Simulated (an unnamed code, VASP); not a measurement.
**ScSi2: VASP beside the unnamed code**

INCAR

```
SYSTEM = ScSi2
ALGO = Normal ; EDIFF = 1E-6
ENCUT = 520 ; GGA = PS
ISIF = 2 ; ISMEAR = -1
LASPH = .True. ; LCHARG = .False.
LREAL = .False. ; LWAVE = .False.
NBANDS = 16 ; NELM = 100
PREC = Accurate ; SIGMA = 0.05
```

File KPOINTS:

```
k-points
0
Gamma
  13 13 11
  0 0 0
```

File POSCAR:

```
ScSi2
1.0
    3.7331986848      0.0000000000      0.0000000000
   -1.8665993424      3.2330448984      0.0000000000
    0.0000000000      0.0000000000      3.8700000000
Sc Si
1 2
Direct
    0.0000000000      0.0000000000      0.0000000000
    0.3333333333      0.6666666667      0.5000000000
    0.6666666667      0.3333333333      0.5000000000
```

Input for the unnamed code:

```yaml
crystal:
  lattice:
    - [3.7331986848, 0.0, 0.0]
    - [-1.8665993424, 3.2330448984, 0.0]
    - [0.0, 0.0, 3.87]
  atoms:
    - { symbol: Sc, position: [0.0, 0.0, 0.0] }
    - { symbol: Si, position: [0.3333333333, 0.6666666667, 0.5] }
    - { symbol: Si, position: [0.6666666667, 0.3333333333, 0.5] }
kpoints:
  mp_grid: { grid: [13, 13, 11] }
  band_path:
    path:
      - [0.0, 0.0, 0.0]
      - [0.5, 0.0, 0.0]
      - [0.3333333333, 0.3333333333, 0.0]
      - [0.0, 0.0, 0.0]
      - [0.0, 0.0, 0.5]
      - [0.5, 0.0, 0.5]
      - [0.3333333333, 0.3333333333, 0.5]
      - [0.0, 0.0, 0.5]
      - [0.5, 0.0, 0.5]
    npoints: 5
scf:
  occupations: { method: fermi_dirac, width: 0.05 }
hamiltonian:
  xc: pbesol
  pseudopotentials: { kind: all_electron, lapw: { basis_error: 0.001 } }
output:
  forces: true
  stress: true
  eigenvalues: true
```

Change from the starting cell: equal xx and yy strain of +2 %.

Alike in both runs: task single point; functional PBEsol; k mesh 13 × 13 × 11; occupations fermi-dirac, width 0.05 eV; no spin polarisation.

|  | VASP | unnamed code |
| --- | --- | --- |
| version | VASP 6.6.1 | unnamed code |
| potentials or method | VASP PAW PBE potentials, release 64 (Sc_sv, Si), cutoff 520 eV | all-electron LAPW, scalar-relativistic |

|  | VASP | unnamed code | unnamed code less VASP |
| --- | --- | --- | --- |
| pressure (GPa) | 13.7 | 13.4 | -0.35 |
| traceless stress, the component that is largest in VASP (GPa) | -18.36 | -18.25 | +0.113 |

VASP's potentials were made for PBE, not for PBEsol. The unnamed code ran all-electron here, and VASP with PAW potentials.

Time and hardware:

|  | VASP | unnamed code |
| --- | --- | --- |
| wall time | not given | 43 s |
| run on | 1 core | 1 thread |
| processor | Intel Xeon 8259CL | Arm Neoverse V1 |
| launch command | `mpirun -np 1 vasp_std > vasp.out` | `dft run input.yaml --threads 1 --pin off --max-ram 4096MiB --backend cpu --events-out ev --progress --plain --runs-dir out` |

Each run was timed once on a shared host, so it is rough. A run may also have computed things that aren't shown. The unnamed code was a development build.
